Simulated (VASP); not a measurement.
# Fe (P6_3/mmc) in VASP: notebook

The runs below take Fe through single point, with BLYP.

Everything below comes from runs of VASP 6.6.1. Logs are shortened: lines on timing, memory, paths and dates and some standing lists are left out, and cuts for length are marked.

## Step 1: The cell of the first run

The structure is hexagonal, space group P6_3/mmc (No. 194). Conventional cell: a = 2.392 Å, b = 2.392 Å, c = 3.773 Å, α = 90.00°, β = 90.00°, γ = 120.00°. Fe (site symmetry -6m2) has 12 Fe at 2.34 to 2.39 Å within 3.1 Å.

This isn't the form of Fe at room conditions, which is bcc.

## Step 2: Single point, BLYP (9.35 Å³/atom)

The input, INCAR:

```
AGGAC = 1.0
AGGAX = 1.0
ALDAC = 0.0
ALDAX = 1.0
ALGO = Normal
EDIFF = 1E-6
ENCUT = 520
GGA = B5
ISIF = 2
ISMEAR = -1
LASPH = True
LCHARG = True
LELF = True
LREAL = False
LVHAR = True
LWAVE = False
NBANDS = 15
NELM = 60
PREC = Accurate
SIGMA = 0.1
```

The input, KPOINTS:

```
k-points
0
Gamma
  16 16 9
```

The input, POSCAR:

```
Fe
1.0
    2.3923683651      0.0000000000      0.0000000000
   -1.1961841826      2.0718517794      0.0000000000
    0.0000000000      0.0000000000      3.7728183795
Fe
2
Direct
    0.3333333333      0.6666666667      0.2500000000
    0.6666666667      0.3333333333      0.7500000000
```

Potentials or basis: VASP PAW PBE potentials, release 64 (Fe).

Run with:

```
$ cat potpaw_PBE.64/Fe/POTCAR > POTCAR
$ mpirun -np 1 vasp_std > vasp.out
```

OUTCAR:

```text
EDIFF = 1E-6
   ENCUT = 520
   GGA = B5
   ISIF = 2
   ISMEAR = -1
   LASPH = True
   LREAL = False
   NELM = 60
   PREC = Accurate

 ion  position               nearest neighbor table
   1  0.333  0.667  0.250-   2 2.34   2 2.34   2 2.34   2 2.34   2 2.34   2 2.34
   2  0.667  0.333  0.750-   1 2.34   1 2.34   1 2.34   1 2.34   1 2.34   1 2.34

  LATTYP: Found a hexagonal cell.
 ALAT       =     2.3923683651
 C/A-ratio  =     1.5770223493

  Lattice vectors:

 A1 = (   2.3923683651,   0.0000000000,   0.0000000000)
 A2 = (  -1.1961841826,   2.0718517794,   0.0000000000)
 A3 = (   0.0000000000,   0.0000000000,   3.7728183795)

Analysis of symmetry for initial positions (statically):
=====================================================================
 Subroutine PRICEL returns:
 Original cell was already a primitive cell.

 Routine SETGRP: Setting up the symmetry group for a
 hexagonal supercell.

 Subroutine GETGRP returns: Found 24 space group operations
 (whereof 12 operations were pure point group operations)
 out of a pool of 24 trial point group operations.

The static configuration has the point symmetry D_3d.
 The point group associated with its full space group is D_6h.

Analysis of symmetry for dynamics (positions and initial velocities):
=====================================================================
 Subroutine PRICEL returns:
 Original cell was already a primitive cell.

 Routine SETGRP: Setting up the symmetry group for a
 hexagonal supercell.

 Subroutine GETGRP returns: Found 24 space group operations
 (whereof 12 operations were pure point group operations)
 out of a pool of 24 trial point group operations.

The dynamic configuration has the point symmetry D_3d.
 The point group associated with its full space group is D_6h.

 Subroutine INISYM returns: Found 24 space group operations
 (whereof 12 operations are pure point group operations),
 and found     1 'primitive' translations

----------------------------------------------------------------------------------------

                                     Primitive cell

  volume of cell :      18.7005

  direct lattice vectors                    reciprocal lattice vectors
     2.392368365  0.000000000  0.000000000     0.417995830  0.241330005  0.000000000
    -1.196184183  2.071851779  0.000000000     0.000000000  0.482660010  0.000000000
     0.000000000  0.000000000  3.772818379     0.000000000  0.000000000  0.265053840

  length of vectors
     2.392368365  2.392368365  3.772818379     0.482660010  0.482660010  0.265053840

  position of ions in fractional coordinates (direct lattice)
     0.333333333  0.666666667  0.250000000
     0.666666667  0.333333333  0.750000000

  ion indices of the primitive-cell ions
   primitive index   ion index
                 1           1
                 2           2

----------------------------------------------------------------------------------------

 KPOINTS: k-points

Automatic generation of k-mesh.
 Grid dimensions read from file:
 generate k-points for:   16   16    9

 Generating k-lattice:

  Cartesian coordinates                     Fractional coordinates (reciprocal lattice)
     0.026124739  0.015083125  0.000000000     0.062500000  0.000000000  0.000000000
     0.000000000  0.030166251  0.000000000     0.000000000  0.062500000  0.000000000
     0.000000000  0.000000000  0.029450427     0.000000000  0.000000000  0.111111111

  Length of vectors
     0.030166251  0.030166251  0.029450427

  Shift w.r.t. Gamma in fractional coordinates (k-lattice)
     0.000000000  0.000000000  0.000000000

 Subroutine IBZKPT returns following result:
 ===========================================

 Found    150 irreducible k-points:

 Following reciprocal coordinates:
            Coordinates               Weight
  0.000000  0.000000  0.000000      1.000000
  0.062500  0.000000  0.000000      6.000000
  0.125000  0.000000  0.000000      6.000000
  0.187500  0.000000  0.000000      6.000000
  0.250000  0.000000  0.000000      6.000000
  0.312500  0.000000  0.000000      6.000000
[... 16 lines left out ...]
  0.187500  0.187500  0.000000      6.000000
  0.250000  0.187500  0.000000     12.000000
 [... further k-points ...]
   k-points           NKPTS =    150   k-points in BZ     NKDIM =    150   number of bands    NBANDS=     15
   number of dos      NEDOS =    301   number of ions     NIONS =      2
   total plane-waves  NPLWV =   9072
   dimension x,y,z NGX =    18 NGY =   18 NGZ =   28
   dimension x,y,z NGXF=    36 NGYF=   36 NGZF=   56
   ions per type =               2
   NGX,Y,Z   is equivalent  to a cutoff of  12.51, 12.51, 12.34 a.u.
   NGXF,Y,Z  is equivalent  to a cutoff of  25.02, 25.02, 24.68 a.u.
 SYSTEM =  unknown system
   PREC   = accura    normal or accurate (medium, high low for compatibility)
   ISTART =      0    job   : 0-new  1-cont  2-samecut
   ICHARG =      2    charge: 1-file 2-atom 10-const
   ISPIN  =      1    spin polarized calculation?
   LNONCOLLINEAR =      F non collinear calculations
   LSORBIT =      F    spin-orbit coupling
   LASPH  =      T    aspherical Exc in radial PAW
   ENCUT  =  520.0 eV  38.22 Ry    6.18 a.u.   4.45  4.45  7.01*2*pi/ulx,y,z
   NELM   =     60;   NELMIN=  2; NELMDL= -5     # of ELM steps
   EDIFF  = 0.1E-05   stopping-criterion for ELM
   LREAL  =      F    real-space projection
[... 7 lines left out ...]
   TEBEG  =    0.0;   TEEND  =   0.0 temperature during run
   PSTRESS=    0.0 pullay stress
   NELECT =      16.0000    total number of electrons
   NUPDOWN=      -1.0000    fix difference up-down
   EMIN   =  10.00;   EMAX   =-10.00  energy-range for DOS
   EFERMI =   0.00;   METHOD = LEGACY
   ISMEAR =    -1;   SIGMA  =   0.10  broadening in eV -4-tet -1-fermi 0-gaus
   EFERMI_NEDOS =   21; number of points for ismear=-14 and -15
   IALGO  =     38    algorithm
   IMIX   =      4    mixing-type and parameters
     AMIX     =   0.40;   BMIX     =  1.00
     AMIX_MAG =   1.60;   BMIX_MAG =  1.00
  volume/ion in A,a.u.               =       9.35        63.10
  Fermi-wavevector in a.u.,A,eV,Ry     =   1.554166  2.936947 32.863928  2.415431
  Thomas-Fermi vector in A             =   2.658291
   LORBIT       =      0    0 simple, 1 ext, 2 COOP (PROOUT), +10 PAW based schemes
   GGA     = B5    functional components
   LHFCALC =     F    Hartree Fock is set to
   AEXX    =    0.0000 exact exchange contribution
   IVDW    =     0    specifies the selected vdW correction
   LEPSILON=     F    determine dielectric tensor
   LRPA    =     F    only Hartree local field effects (RPA)
 non-spin polarized calculation
  energy-cutoff  :      520.00
  volume of cell :       18.70
 maximum number of plane-waves:       525
 NGX is ok and might be reduce to    18
   NGX =  9   NGY =  9   NGZ = 15

 number of electron      15.9999999 magnetization

 Free energy of the ion-electron system (eV)
  ---------------------------------------------------
  ext. energy  EPLUGINS =         0.00000000
  ---------------------------------------------------
  free energy    TOTEN  =       -13.84546364 eV

  energy without entropy =      -13.77082092  energy(sigma->0) =      -13.80814228

 E-fermi :   8.4332     XC(G=0): -13.6481

 val. band max:        8.4190174592   @ k =   0.3750   0.1250   0.3333
 cond. band min:       8.4379838098   @ k =   0.3125   0.0000   0.1111
 fundamental gap:      0.0189663506
 Fermi energy:         8.4331865257

 k-point     1 :       0.0000    0.0000    0.0000
  band No.  band energies     occupation
      1      -0.7651      2.00000
      2       3.0174      2.00000
      3       6.5474      2.00000
      4       6.5474      2.00000
      5       6.7156      2.00000
      6       7.0799      2.00000
      7       7.0799      2.00000
      8       7.4475      1.99990
      9       7.4475      1.99990
     10       9.2331      0.00067
     11       9.2331      0.00067
     12       9.3368      0.00024
     13      18.2557      0.00000
     14      31.3959      0.00000
     15      35.2850      0.00000

 k-point     2 :       0.0625    0.0000    0.0000
  band No.  band energies     occupation
      1      -0.6090      2.00000
      2       3.1203      2.00000
      3       6.3271      2.00000
      4       6.6398      2.00000
      5       6.9000      2.00000
      6       7.0354      2.00000
      7       7.1609      1.99999
      8       7.3366      1.99997
      9       7.3831      1.99994
     10       8.1935      1.83324
     11       9.2650      0.00049
     12      10.5700      0.00000
     13      18.2606      0.00000
     14      30.8860      0.00000
     15      33.7233      0.00000

 k-point     3 :       0.1250    0.0000    0.0000
  band No.  band energies     occupation
      1      -0.1529      2.00000
      2       3.3994      2.00000
      3       5.9953      2.00000
      4       6.7751      2.00000
      5       6.8860      2.00000
      6       6.9090      2.00000
      7       7.1938      1.99999
      8       7.2128      1.99999
      9       7.3954      1.99994
     10       7.6042      1.99950
     11       9.3434      0.00022
     12      11.9744      0.00000
     13      18.2810      0.00000
     14      28.9625      0.00000
     15      32.5072      0.00000
[... 343 lines left out ...]
 k-point    23 :       0.1875    0.1875    0.0000
  band No.  band energies     occupation
      1       2.7095      2.00000
      2       4.4441      2.00000
      3       4.6129      2.00000
      4       4.8233      2.00000
      5       6.2161      2.00000
      6       6.7968      2.00000
      7       7.1313      2.00000
      8       7.9977      1.97465
      9       8.7424      0.08690
     10       9.4363      0.00009
     11       9.4825      0.00006
     12      17.1125      0.00000
     13      18.7117      0.00000
     14      22.2965      0.00000
     15      23.1649      0.00000

 k-point    24 :       0.2500    0.1875    0.0000
  band No.  band energies     occupation
      1       3.5137      2.00000
      2       4.2652      2.00000
      3       4.3609      2.00000
      4       4.8528      2.00000
      5       6.0844      2.00000
      6       6.9264      2.00000
      7       6.9978      2.00000
      8       8.3095      1.55006
      9       9.1867      0.00107
     10       9.4821      0.00006
     11      10.2917      0.00000
     12      18.5060      0.00000
     13      18.6749      0.00000
     14      20.6109      0.00000
     15      22.1203      0.00000

 [... further k-points ...]

------------------------ aborting loop because EDIFF is reached ----------------------------------------

  FORCE on cell =-STRESS in cart. coord.  units (eV):
  Direction    XX          YY          ZZ          XY          YZ          ZX
  --------------------------------------------------------------------------------------
  -------------------------------------------------------------------------------------
  Total        5.0519319      5.0519319      5.2752523     -0.0000000      0.0000000      0.0000000
  in kB      432.8280908    432.8280908    451.9612314     -0.0000000      0.0000000      0.0000000
  external PRESSURE =     439.2058044 kB  Pullay stress =       0.0000000 kB

 VOLUME and BASIS-vectors are now :
 -----------------------------------------------------------------------------
  energy-cutoff  :      520.00
  volume of cell :       18.70
      direct lattice vectors                 reciprocal lattice vectors
     2.392368365  0.000000000  0.000000000     0.417995830  0.241330005  0.000000000
    -1.196184183  2.071851779  0.000000000     0.000000000  0.482660010  0.000000000
     0.000000000  0.000000000  3.772818379     0.000000000  0.000000000  0.265053840

 POSITION                                       TOTAL-FORCE (eV/Angst)
 -----------------------------------------------------------------------------------
     -0.00000      1.38123      0.94320         0.000000     -0.000000      0.000000
      1.19618      0.69062      2.82961        -0.000000      0.000000      0.000000
 -----------------------------------------------------------------------------------
    total drift:                                0.000000     -0.000000     -0.000000

  FREE ENERGIE OF THE ION-ELECTRON SYSTEM (eV)
  ---------------------------------------------------
  free  energy   TOTEN  =       -13.8454636398 eV

  energy  without entropy=      -13.7708209176  energy(sigma->0) =      -13.80814228
```

It took 26 s on 1 thread of Intel Xeon 6975P-C (Granite Rapids), shared host; peak memory 0.15 GiB.

Results:

```
Free energy            : -13.8455 eV
Pressure               : 43.9 GPa
Band gap on the k mesh : zero (bands 8 and 9 overlap by 2.13 eV)
```

Stress tensor (GPa, compression positive):
```
43.28  0.00  0.00
 0.00 43.28  0.00
 0.00  0.00 45.20
```

Levels at points of the mesh, in eV from the Fermi level:
```tsv
k point	band 4	band 5	band 6	band 7	band 8	band 9	band 10	band 11	band 12	band 13
(0.00, 0.00, 0.00)	-1.89	-1.72	-1.35	-1.35	-0.99	-0.99	0.80	0.80	0.90	9.82
(0.50, 0.00, 0.00)	-2.24	-2.07	-1.68	-1.18	0.91	1.18	1.23	3.08	5.46	12.31
```

Caveat: the cell stands under pressure; the PAW data sets were made with another functional, which shifts forces and pressure a little; the run has no spin polarisation. Spin polarisation is off, so any magnetic state and its effect on volume and gap are missing.

(Part 1 of 2 ends here.)
